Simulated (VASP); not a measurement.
The system is HoS4.

```
Ho S
1.0
     4.25656    0.00000    0.00000
    -2.12828    3.68629    0.00000
     0.00000    0.00000    7.72028
Ho S
1 4
Direct
  0.00000 0.00000 0.50000
  0.00000 0.00000 0.81701
  0.00000 0.00000 0.18299
  0.33333 0.66667 0.11643
  0.66667 0.33333 0.88357
```

The cell was generated, and may not be a known phase.

```yaml
Program: VASP 6.6.1
Task: relaxation of cell and atoms
Functional: PBE
Potentials_or_basis: VASP PAW PBE potentials, release 64 (Ho_3, S), 4f in core
Cutoff: 500 eV
k_mesh: 6 × 6 × 2
Occupations: gaussian, width 0.1 eV
Spin: no spin polarisation
```

At the start: pressure 3.7 GPa; volume 24.23 Å³/atom.

How do energy, volume and symmetry change on relaxing?

Over 43 steps the energy falls by 643.2 meV/atom and the volume is 28.62 Å³/atom (+18.1 %); space group P-3m1 (No. 164, to 0.1 Å) before and after.

The path:
```csv
step,energy change (eV),largest force (eV/Å),pressure (GPa),volume (Å³)
1,0.0000,1.2964,3.65,121.14
3,-0.4170,0.3859,-2.31,129.11
5,-0.5952,0.3477,1.19,118.87
7,-0.5978,0.3514,0.75,119.72
9,-0.6673,0.2695,-0.02,123.21
11,-0.7030,0.2668,-0.09,124.40
13,-0.7382,0.2991,0.08,125.46
15,-1.2068,1.3035,-1.04,131.89
17,-2.4122,1.0847,-0.99,158.05
19,-3.0223,0.4381,-2.74,145.40
21,-3.0314,0.4428,-2.89,144.53
23,-3.0514,0.3199,-2.17,143.78
25,-3.1069,0.2454,-1.50,140.75
27,-3.1231,0.2346,2.57,127.50
29,-3.1691,0.0263,0.52,133.29
31,-3.1763,0.2368,0.00,133.91
33,-3.1847,0.1625,0.12,134.38
35,-3.1875,0.2160,0.82,136.39
37,-3.1969,0.1667,0.20,136.76
39,-3.1999,0.1821,-0.34,139.18
41,-3.2067,0.1287,-0.06,141.03
43,-3.2160,0.0051,-0.05,143.08
```

Final structure:
```xyz
5
Lattice="4.2872 0.0000 0.0000 -2.1436 3.7128 0.0000 0.0000 0.0000 8.9890" Properties=species:S:1:pos:R:3 pbc="T T T"
Ho   -2.1436    3.7128    4.4945
S     0.0000    0.0000    7.0344
S     0.0000    0.0000    1.9546
S     0.0000    2.4752    2.7888
S     2.1436    1.2376    6.2002
```

Caveat: the k points lie up to 0.35 Å⁻¹ apart in the final cell, too coarse for converged energies and pressures of a metal; the volume moved by over 15 % at a fixed basis, so the end points are rough; this functional lacks dispersion, which binds layers or chains, so the pressure and a relaxed spacing across them are unreliable; the run has no spin polarisation.

Timing: the PBE cell relaxation behind this (5 atoms in its input) took 13 min of wall time on one MPI rank of AMD EPYC 9R45 (Zen 5). Launch command: `mpirun -np 1 vasp_std > vasp.out`. The host was shared with other jobs, which can slow a run.
